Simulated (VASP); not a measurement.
A run of VASP 6.6.1 is set up as follows.

The input POSCAR:

```
SnH2
1.0
    0.0000000000      2.6545080109      2.6545080109
    2.6545080109      0.0000000000      2.6545080109
    2.6545080109      2.6545080109      0.0000000000
Sn H
1 2
Direct
    0.0000000000      0.0000000000      0.0000000000
    0.2500000000      0.2500000000      0.2500000000
    0.7500000000      0.7500000000      0.7500000000
```

Contents of INCAR.step1:

```
PREC = Accurate ; ENCUT = 400
EDIFF = 1E-5 ; ISMEAR = -1
SIGMA = 0.02 ; LREAL = F
LASPH = T ; NELM = 120
ALGO = Normal ; ISIF = 2
LWAVE = T ; GGA = PE
NBANDS = 15 ; GGA_COMPAT = F
```

INCAR.step2

```
PREC = Accurate ; ENCUT = 400
EDIFF = 1E-6 ; ISMEAR = -1
SIGMA = 0.02 ; LREAL = F
LASPH = T ; NELM = 120
ALGO = Normal ; ISIF = 2
LWAVE = F ; LCHARG = T
GGA = PE ; LHFCALC = T
AEXX = 0.4 ; HFSCREEN = 0.5
PRECFOCK = Normal ; LELF = T
LVHAR = T ; ISTART = 1
NBANDS = 15 ; GGA_COMPAT = F
```

Contents of KPOINTS:

```
Automatic mesh
0
Gamma
  4 4 4
```

Potentials or basis: VASP PAW PBE potentials, release 64 (Sn_d, H).

Launch:

```console
$ cat potpaw_PBE.64/Sn_d/POTCAR potpaw_PBE.64/H/POTCAR > POTCAR
$ cp INCAR.step1 INCAR
$ mpirun -np 1 vasp_std > vasp.out
$ cp INCAR.step2 INCAR
$ mpirun -np 1 vasp_std > vasp.out
```

(1) Estimate the band gap on the k mesh.

(2) Predict the pressure.

## Answers

(1) zero (bands 8 and 9 overlap by 6.00 eV).

(2) -2.0 GPa.

Caveat: the k points lie up to 0.51 Å⁻¹ apart, too coarse for converged energies and pressures of a metal; the structure was generated, so it needn't be the stable form of SnH2; the PAW data sets were made with another functional, which shifts forces and pressure a little; spin-orbit coupling is left out, which moves the levels of the heavy elements.

Cost: the VASP run behind this (3 atoms in its input) took 6.4 min of wall time on one MPI rank of Intel Xeon (Emerald Rapids). The host was shared with other jobs.
